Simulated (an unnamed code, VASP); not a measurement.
**GaB3As4 in VASP and in the unnamed code**

Contents of INCAR:

```
PREC = Accurate
ENCUT = 500
EDIFF = 1E-7
ISMEAR = 0
SIGMA = 0.02
LREAL = False
LASPH = True
NELM = 120
ALGO = Normal
ISIF = 3
LWAVE = False
LCHARG = False
GGA = PE
IBRION = 2
NSW = 100
EDIFFG = -0.01
GGA_COMPAT = False
NELMIN = 4
```

File KPOINTS:

```
regular mesh
0
Gamma
  10 10 4
```

File POSCAR:

```
GaB3As4
1.0
    3.5366774699      0.0000000000      0.0000000000
    0.0000000000      3.5366774699      0.0000000000
    0.0000000000      0.0000000000     10.2593079746
Ga B As
1 3 4
Direct
    0.0000000000      0.0000000000      0.5000000000
    0.0000000000      0.0000000000      0.0000000000
    0.5000000000      0.5000000000      0.2302053889
    0.5000000000      0.5000000000      0.7697946111
    0.5000000000      0.0000000000      0.3435662907
    0.0000000000      0.5000000000      0.6564337093
    0.5000000000      0.0000000000      0.8850549101
    0.0000000000      0.5000000000      0.1149450899
```

Input for the unnamed code:

```yaml
crystal:
  lattice:
    - [3.5366774699, 0.0, 0.0]
    - [0.0, 3.5366774699, 0.0]
    - [0.0, 0.0, 10.2593079746]
  atoms:
    - { symbol: Ga, position: [0.0, 0.0, 0.5] }
    - { symbol: B, position: [0.0, 0.0, 0.0] }
    - { symbol: B, position: [0.5, 0.5, 0.2302053889] }
    - { symbol: B, position: [0.5, 0.5, 0.7697946111] }
    - { symbol: As, position: [0.5, 0.0, 0.3435662907] }
    - { symbol: As, position: [0.0, 0.5, 0.6564337093] }
    - { symbol: As, position: [0.5, 0.0, 0.8850549101] }
    - { symbol: As, position: [0.0, 0.5, 0.1149450899] }
basis:
  ecutwfc: 420
kpoints:
  mp_grid: { grid: [10, 10, 4] }
hamiltonian:
  xc: pbe
scf:
  occupations: { method: gaussian, width: 0.02 }
output:
  forces: true
  stress: true
  eigenvalues: true
relax:
  adjacent_minimum: "off"
  f_tol: 0.01
  max_steps: 80
  cell: { stress_tol: 0.05 }
```

Alike in both runs: task relaxation of cell and atoms; functional PBE; k mesh 10 × 10 × 4; occupations gaussian, width 0.02 eV; no spin polarisation.

```csv
,VASP,unnamed code
version,VASP 6.6.1,unnamed code
potentials or method,"VASP PAW PBE potentials, release 64 (Ga_d, B, As)","scalar-relativistic, plane waves, PAW"
plane-wave cutoff (eV),500,420
valence electrons in the cell,42,82
```

```tsv
	VASP	unnamed code	unnamed code less VASP
gap on the k mesh at the Fermi level, each at its own relaxed structure (eV)	0.49	0.49	-0.004
relaxed volume (Å³/atom)	16.10	16.04	-0.062
relaxed length of the cell vector where the two differ most in proportion (Å)	3.540	3.534	-0.0058
```

VASP's potentials hold 42 valence electrons a cell and the unnamed code's 82, so a difference there can come from the potentials and not from the codes.

Time and hardware:

- unnamed code: 37 s of wall time on 1 thread of an AMD EPYC 9R45 (Zen 5), started by `dft run input.yaml --threads 1 --pin off --max-ram 2560MiB --backend cpu --events-out ev --progress --plain --runs-dir out`.

Each run was timed once on a host shared with other jobs, which can slow it. The unnamed code's time covers its whole relaxation, of 4 steps. The unnamed code was a development build. These times show the scale of the cost.
